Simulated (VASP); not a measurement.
# W2AuN3 (P6/mmm) in VASP: single point with PBE

Aim: the single point of W2AuN3 with PBE.

Program: VASP 6.6.1. These are calculated values, not measurements. Logs are shortened: lines on timing, memory, paths and dates and some standing lists are left out, and cuts for length are marked.

**1. The cell of the first run**

The structure is hexagonal, space group P6/mmm (No. 191). Conventional cell: a = 5.407 Å, b = 5.407 Å, c = 2.788 Å, α = 90.00°, β = 90.00°, γ = 120.00°. W (site symmetry -6m2) has 6 N at 2.09 Å and 2 W at 2.79 Å within 2.8 Å. Au (site symmetry 6/mmm) has 2 Au at 2.79 Å and 12 N at 3.04 Å and 6 W at 3.12 Å within 3.7 Å. N (site symmetry mmm) has 4 W at 2.09 Å and 6 N at 2.70 to 2.79 Å within 2.8 Å.

The cell was generated, and may not be a known phase.

**2. Single point, PBE**

Input file INCAR:

```
SYSTEM = W2AuN3
  ALGO = Normal
  EDIFF = 1E-6
  ENCUT = 700
  GGA = PE
  GGA_COMPAT = .False.
  ISIF = 2
  ISMEAR = 0
  LASPH = .True.
  LCHARG = .False.
  LREAL = .False.
  LWAVE = .False.
  NBANDS = 40
  NELM = 120
  PREC = Accurate
  SIGMA = 0.15
```

Input file KPOINTS:

```
k-points
0
Gamma
  3 3 4
  0 0 0
```

Input file POSCAR:

```
W2AuN3
1.0
    5.4070628764      0.0000000028      0.0000000000
   -2.7035314406      4.6826538094      0.0000000000
    0.0000000000      0.0000000000      2.7879072579
W Au N
2 1 3
Direct
    0.3333333333      0.6666666667      0.0000000000
    0.6666666667      0.3333333333      0.0000000000
    0.0000000000      0.0000000000      0.0000000000
    0.5000000000      0.0000000000      0.5000000000
    0.5000000000      0.5000000000      0.5000000000
    0.0000000000      0.5000000000      0.5000000000
```

Potentials or basis: VASP PAW PBE potentials, release 64 (W_sv, Au_sv_GW, N).

Command:

```
cat potpaw_PBE.64/W_sv/POTCAR potpaw_PBE.64/Au_sv_GW/POTCAR potpaw_PBE.64/N/POTCAR > POTCAR
mpirun -np 1 vasp_std > vasp.out
```

OUTCAR:

```text
SYSTEM = W2AuN3
   EDIFF = 1E-6
   ENCUT = 700
   GGA = PE
   ISIF = 2
   ISMEAR = 0
   LASPH = .True.
   LREAL = .False.
   NELM = 120
   PREC = Accurate

 ion  position               nearest neighbor table
   1  0.333  0.667  0.000-   4 2.09   4 2.09   6 2.09   6 2.09   5 2.09   5 2.09   2 3.12   3 3.12
                             2 3.12   3 3.12   3 3.12   2 3.12
   2  0.667  0.333  0.000-   4 2.09   4 2.09   6 2.09   6 2.09   5 2.09   5 2.09   1 3.12   3 3.12
                             1 3.12   3 3.12   3 3.12   1 3.12
   3  0.000  0.000  0.000-   1 3.12   2 3.12   1 3.12   2 3.12   2 3.12   1 3.12
   4  0.500  0.000  0.500-   1 2.09   2 2.09   1 2.09   2 2.09
   5  0.500  0.500  0.500-   1 2.09   2 2.09   1 2.09   2 2.09
   6  0.000  0.500  0.500-   1 2.09   2 2.09   1 2.09   2 2.09

  LATTYP: Found a hexagonal cell.
 ALAT       =     5.4070628764
 C/A-ratio  =     0.5156047417

  Lattice vectors:

 A1 = (   5.4070628764,   0.0000000028,   0.0000000000)
 A2 = (  -2.7035314406,   4.6826538094,   0.0000000000)
 A3 = (   0.0000000000,   0.0000000000,   2.7879072579)

Analysis of symmetry for initial positions (statically):
=====================================================================
 Subroutine PRICEL returns:
 Original cell was already a primitive cell.

 Routine SETGRP: Setting up the symmetry group for a
 hexagonal supercell.

 Subroutine GETGRP returns: Found 24 space group operations
 (whereof 24 operations were pure point group operations)
 out of a pool of 24 trial point group operations.

The static configuration has the point symmetry D_6h.

Analysis of symmetry for dynamics (positions and initial velocities):
=====================================================================
 Subroutine PRICEL returns:
 Original cell was already a primitive cell.

 Routine SETGRP: Setting up the symmetry group for a
 hexagonal supercell.

 Subroutine GETGRP returns: Found 24 space group operations
 (whereof 24 operations were pure point group operations)
 out of a pool of 24 trial point group operations.

The dynamic configuration has the point symmetry D_6h.

 Subroutine INISYM returns: Found 24 space group operations
 (whereof 24 operations are pure point group operations),
 and found     1 'primitive' translations

----------------------------------------------------------------------------------------

                                     Primitive cell

  volume of cell :      70.5881

  direct lattice vectors                    reciprocal lattice vectors
     5.407062876  0.000000003  0.000000000     0.184943290  0.106777059  0.000000000
    -2.703531441  4.682653809  0.000000000    -0.000000000  0.213554117  0.000000000
     0.000000000  0.000000000  2.787907258     0.000000000  0.000000000  0.358691989

  length of vectors
     5.407062876  5.407062876  2.787907258     0.213554117  0.213554117  0.358691989

  position of ions in fractional coordinates (direct lattice)
     0.333333333  0.666666667  0.000000000
     0.666666667  0.333333333  0.000000000
     0.000000000  0.000000000  0.000000000
     0.500000000  0.000000000  0.500000000
     0.500000000  0.500000000  0.500000000
     0.000000000  0.500000000  0.500000000

  ion indices of the primitive-cell ions
   primitive index   ion index
                 1           1
                 2           2
                 3           3
                 4           4
                 5           5
                 6           6

----------------------------------------------------------------------------------------

 KPOINTS: k-points

Automatic generation of k-mesh.
 Grid dimensions read from file:
 generate k-points for:    3    3    4

 Generating k-lattice:

  Cartesian coordinates                     Fractional coordinates (reciprocal lattice)
     0.061647763  0.035592353  0.000000000     0.333333333  0.000000000  0.000000000
    -0.000000000  0.071184706  0.000000000     0.000000000  0.333333333  0.000000000
     0.000000000  0.000000000  0.089672997     0.000000000  0.000000000  0.250000000

  Length of vectors
     0.071184706  0.071184706  0.089672997

  Shift w.r.t. Gamma in fractional coordinates (k-lattice)
     0.000000000  0.000000000  0.000000000

 Subroutine IBZKPT returns following result:
 ===========================================

 Found      9 irreducible k-points:

 Following reciprocal coordinates:
            Coordinates               Weight
  0.000000  0.000000  0.000000      1.000000
  0.333333  0.000000  0.000000      6.000000
  0.333333  0.333333  0.000000      2.000000
  0.000000  0.000000  0.250000      2.000000
  0.333333  0.000000  0.250000     12.000000
  0.333333  0.333333  0.250000      4.000000
  0.000000  0.000000  0.500000      1.000000
  0.333333  0.000000  0.500000      6.000000
  0.333333  0.333333  0.500000      2.000000
   k-points           NKPTS =      9   k-points in BZ     NKDIM =      9   number of bands    NBANDS=     40
   number of dos      NEDOS =    301   number of ions     NIONS =      6
   total plane-waves  NPLWV =  55296
   dimension x,y,z NGX =    48 NGY =   48 NGZ =   24
   dimension x,y,z NGXF=    96 NGYF=   96 NGZF=   48
   ions per type =               2   1   3
   NGX,Y,Z   is equivalent  to a cutoff of  14.76, 14.76, 14.31 a.u.
   NGXF,Y,Z  is equivalent  to a cutoff of  29.52, 29.52, 28.62 a.u.
 SYSTEM =  W2AuN3
   PREC   = accura    normal or accurate (medium, high low for compatibility)
   ISTART =      0    job   : 0-new  1-cont  2-samecut
   ICHARG =      2    charge: 1-file 2-atom 10-const
   ISPIN  =      1    spin polarized calculation?
   LNONCOLLINEAR =      F non collinear calculations
   LSORBIT =      F    spin-orbit coupling
   LASPH  =      T    aspherical Exc in radial PAW
   ENCUT  =  700.0 eV  51.45 Ry    7.17 a.u.  11.66 11.66  6.01*2*pi/ulx,y,z
   NELM   =    120;   NELMIN=  2; NELMDL= -5     # of ELM steps
   EDIFF  = 0.1E-05   stopping-criterion for ELM
   LREAL  =      F    real-space projection
   EDIFFG = 0.1E-04   stopping-criterion for IOM
   NSW    =      0    number of steps for IOM
   IBRION =     -1    ionic relax: 0-MD 1-quasi-New 2-CG
   NFREE  =      0    steps in history (QN), initial steepest desc. (CG)
   ISIF   =      2    stress and relaxation
   ISYM   =      2    0-nonsym 1-usesym 2-fastsym
   POTIM  = 0.5000    time-step for ionic-motion
   TEBEG  =    0.0;   TEEND  =   0.0 temperature during run
   PSTRESS=    0.0 pullay stress
   NELECT =      62.0000    total number of electrons
   NUPDOWN=      -1.0000    fix difference up-down
   EMIN   =  10.00;   EMAX   =-10.00  energy-range for DOS
   EFERMI =   0.00;   METHOD = LEGACY
   ISMEAR =     0;   SIGMA  =   0.15  broadening in eV -4-tet -1-fermi 0-gaus
   EFERMI_NEDOS =   21; number of points for ismear=-14 and -15
   IALGO  =     38    algorithm
   IMIX   =      4    mixing-type and parameters
     AMIX     =   0.40;   BMIX     =  1.00
     AMIX_MAG =   1.60;   BMIX_MAG =  1.00
  volume/ion in A,a.u.               =      11.76        79.39
  Fermi-wavevector in a.u.,A,eV,Ry     =   1.567815  2.962741 33.443714  2.458044
  Thomas-Fermi vector in A             =   2.669939
   LORBIT       =      0    0 simple, 1 ext, 2 COOP (PROOUT), +10 PAW based schemes
   GGA     = PE    functional components
   LHFCALC =     F    Hartree Fock is set to
   AEXX    =    0.0000 exact exchange contribution
   IVDW    =     0    specifies the selected vdW correction
   LEPSILON=     F    determine dielectric tensor
   LRPA    =     F    only Hartree local field effects (RPA)
 non-spin polarized calculation
 Gauss-broadening in eV      SIGMA  =   0.15
  energy-cutoff  :      700.00
  volume of cell :       70.59
 maximum number of plane-waves:      3012
 NGX is ok and might be reduce to    48
   NGX = 23   NGY = 23   NGZ = 13

 number of electron      62.0000006 magnetization

 Free energy of the ion-electron system (eV)
  ---------------------------------------------------
  ext. energy  EPLUGINS =         0.00000000
  ---------------------------------------------------
  free energy    TOTEN  =       -52.03874921 eV

  energy without entropy =      -51.98502229  energy(sigma->0) =      -52.01188575

 E-fermi :   9.7011     XC(G=0): -13.0116

 val. band max:        9.6969428593   @ k =   0.3333   0.3333   0.2500
 cond. band min:       9.7180540414   @ k =   0.3333   0.0000   0.0000
 fundamental gap:      0.0211111820
 Fermi energy:         9.7011182407

 k-point     1 :       0.0000    0.0000    0.0000
  band No.  band energies     occupation
      1     -95.6029      2.00000
      2     -66.3623      2.00000
      3     -66.3450      2.00000
      4     -46.9584      2.00000
      5     -46.9584      2.00000
      6     -46.8245      2.00000
[... 32 lines left out ...]
     39      15.9199      0.00000
     40      15.9199      0.00000

 k-point     2 :       0.3333    0.0000    0.0000
  band No.  band energies     occupation
      1     -95.6029      2.00000
      2     -66.3586      2.00000
      3     -66.3486      2.00000
      4     -46.9584      2.00000
      5     -46.9584      2.00000
      6     -46.8245      2.00000
[... 32 lines left out ...]
     39      14.4053      0.00000
     40      14.6868      0.00000

 k-point     3 :       0.3333    0.3333    0.0000
  band No.  band energies     occupation
      1     -95.6029      2.00000
      2     -66.3536      2.00000
      3     -66.3536      2.00000
      4     -46.9584      2.00000
      5     -46.9584      2.00000
      6     -46.8245      2.00000
[... 208 lines left out ...]
  band No.  band energies     occupation
      1     -95.5962      2.00000
      2     -66.3083      2.00000
      3     -66.2987      2.00000
      4     -46.9945      2.00000
      5     -46.9436      2.00000
      6     -46.9435      2.00000
[... 32 lines left out ...]
     39      14.3374      0.00000
     40      15.8329      0.00000

 k-point     9 :       0.3333    0.3333    0.5000
  band No.  band energies     occupation
      1     -95.5962      2.00000
      2     -66.3035      2.00000
      3     -66.3035      2.00000
      4     -46.9946      2.00000
      5     -46.9436      2.00000
      6     -46.9436      2.00000
[... 32 lines left out ...]
     39      14.7343      0.00000
     40      15.3694      0.00000

------------------------ aborting loop because EDIFF is reached ----------------------------------------

  FORCE on cell =-STRESS in cart. coord.  units (eV):
  Direction    XX          YY          ZZ          XY          YZ          ZX
  --------------------------------------------------------------------------------------
  -------------------------------------------------------------------------------------
  Total        0.2610531      0.2610531      0.5853978      0.0000000     -0.0000000      0.0000000
  in kB        5.9252638      5.9252638     13.2870894      0.0000000     -0.0000000      0.0000000
  external PRESSURE =       8.3792057 kB  Pullay stress =       0.0000000 kB

 VOLUME and BASIS-vectors are now :
 -----------------------------------------------------------------------------
  energy-cutoff  :      700.00
  volume of cell :       70.59
      direct lattice vectors                 reciprocal lattice vectors
     5.407062876  0.000000003  0.000000000     0.184943290  0.106777059  0.000000000
    -2.703531441  4.682653809  0.000000000    -0.000000000  0.213554117  0.000000000
     0.000000000  0.000000000  2.787907258     0.000000000  0.000000000  0.358691989

 POSITION                                       TOTAL-FORCE (eV/Angst)
 -----------------------------------------------------------------------------------
     -0.00000      3.12177      0.00000        -0.000000      0.000000      0.000000
      2.70353      1.56088      0.00000         0.000000     -0.000000      0.000000
      0.00000      0.00000      0.00000         0.000000      0.000000      0.000000
      2.70353      0.00000      1.39395         0.000000      0.000000      0.000000
      1.35177      2.34133      1.39395        -0.000000      0.000000      0.000000
     -1.35177      2.34133      1.39395         0.000000      0.000000      0.000000
 -----------------------------------------------------------------------------------
    total drift:                               -0.000000      0.000000     -0.000000

  FREE ENERGIE OF THE ION-ELECTRON SYSTEM (eV)
  ---------------------------------------------------
  free  energy   TOTEN  =       -52.0387492144 eV

  energy  without entropy=      -51.9850222864  energy(sigma->0) =      -52.01188575
```

Run time: 49 s. Hardware: 1 thread of Intel Xeon Platinum 8375C at 2.90GHz (Ice Lake), shared host; peak memory 0.25 GiB.

Results:

* Free energy: -52.0387 eV
* Pressure: 0.8 GPa
* Band gap on the k mesh: zero (bands 31 and 32 overlap by 0.40 eV)

Levels at points of the mesh, in eV from the Fermi level:
| k point | band 29 | band 30 | band 31 | band 32 | band 33 | band 34 |
| --- | --- | --- | --- | --- | --- | --- |
| (0.00, 0.00, 0.00) | -2.58 | -1.91 | -1.81 | -0.27 | -0.27 | 0.38 |
| (0.00, 0.00, 0.50) | -1.73 | -1.73 | -1.10 | 2.07 | 2.13 | 2.13 |

Caveat: the k points lie up to 0.56 Å⁻¹ apart; spin-orbit coupling is left out, which moves the levels of the heavy elements.

The gap in the log of VASP goes by the Fermi energy; the results here count the filled bands.